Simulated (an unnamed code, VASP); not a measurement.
One calculation of CdSe, two programs

```
CELL_PARAMETERS angstrom
0.00000 3.07027 3.07027
3.07027 0.00000 3.07027
3.07027 3.07027 0.00000
ATOMIC_POSITIONS crystal
Cd 0.00000 0.00000 0.00000
Se 0.75000 0.75000 0.75000
```

Alike in both runs: task single point; functional PBE; k mesh 9 × 9 × 9; occupations fermi-dirac, width 0.05 eV; no spin polarisation.

|  | VASP | unnamed code |
| --- | --- | --- |
| version | VASP 6.6.1 | unnamed code |
| potentials or method | VASP PAW PBE potentials, release 64 (Cd, Se), cutoff 500 eV | all-electron LAPW, scalar-relativistic |

```tsv
	VASP	unnamed code	unnamed code less VASP
gap on the k mesh at the Fermi level (eV)	0.55	0.55	+0.001
least direct gap on the mesh (eV)	0.55	0.55	+0.001
```

The unnamed code ran all-electron here, and VASP with PAW potentials.

How long it took:

- unnamed code: 1.7 s of wall time on 8 threads of an Intel Xeon 6975P-C (Granite Rapids), started by `dft run input.yaml --threads 8 --pin off --max-ram 26624MiB --backend cpu --events-out ev --progress --plain --runs-dir out`.

Each time is that of a single run on a shared host, so it is rough. A run may also have computed things that aren't shown. The unnamed code was a development build. These times show the scale of the cost.
